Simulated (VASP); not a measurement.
A run of VASP 6.6.1 is set up as follows.

Contents of POSCAR:

```
LiF
1.0
    0.0000000000      2.1549813046      2.1549813046
    2.1549813046      0.0000000000      2.1549813046
    2.1549813046      2.1549813046      0.0000000000
Li F
1 1
Direct
    0.0000000000      0.0000000000      0.0000000000
    0.2500000000      0.2500000000      0.2500000000
```

The input INCAR.step1:

```
SYSTEM = LiF
ALGO     = Normal         ! electronic algorithm
EDIFF    = 1E-5           ! SCF threshold, eV
ENCUT    = 520            ! plane-wave cutoff, eV
GGA      = PE             ! functional
ISIF     = 2              ! what is computed and relaxed
ISMEAR   = -1             ! smearing method
LASPH    = .True.         ! aspherical terms in the spheres
LCHARG   = .False.        ! write CHGCAR
LREAL    = .False.        ! projectors in reciprocal space
LWAVE    = .True.         ! write WAVECAR
NBANDS   = 12             ! bands
NELM     = 80             ! most SCF steps
PREC     = Accurate       ! precision mode
SIGMA    = 0.02           ! smearing width, eV
```

The input INCAR.step2:

```
SYSTEM = LiF
ALGO     = Normal         ! electronic algorithm
EDIFF    = 1E-6           ! SCF threshold, eV
ENCUT    = 520            ! plane-wave cutoff, eV
GGA      = PE             ! functional
HFSCREEN = 0.2079         ! screening, 1/A
ISIF     = 2              ! what is computed and relaxed
ISMEAR   = -1             ! smearing method
ISTART   = 1            
LASPH    = .True.         ! aspherical terms in the spheres
LCHARG   = .False.        ! write CHGCAR
LHFCALC  = .True.         ! exact exchange
LREAL    = .False.        ! projectors in reciprocal space
LWAVE    = .False.        ! write WAVECAR
NBANDS   = 12             ! bands
NELM     = 80             ! most SCF steps
PREC     = Accurate       ! precision mode
PRECFOCK = Normal       
SIGMA    = 0.02           ! smearing width, eV
```

KPOINTS

```
k-points
0
Gamma
  6 6 6
  0 0 0
```

Potentials or basis: VASP PAW PBE potentials, release 64 (Li_sv, F).

Run with:

```sh
$ cat potpaw_PBE.64/Li_sv/POTCAR potpaw_PBE.64/F/POTCAR > POTCAR
$ cp INCAR.step1 INCAR
$ mpirun -np 1 vasp_std > vasp.out
$ cp INCAR.step2 INCAR
$ mpirun -np 1 vasp_std > vasp.out
```

(1) Predict the band gap on the k mesh.

Answers

(1) 10.00 eV.

Caveat: the k points lie up to 0.42 Å⁻¹ apart; the structure was generated, so it needn't be the stable form of LiF.

Time and hardware: the HSE06 single point behind this (2 atoms in its input) took 3.5 min of wall time on one MPI rank of AMD EPYC 9R45 (Zen 5). The host was shared, so the time is rough.
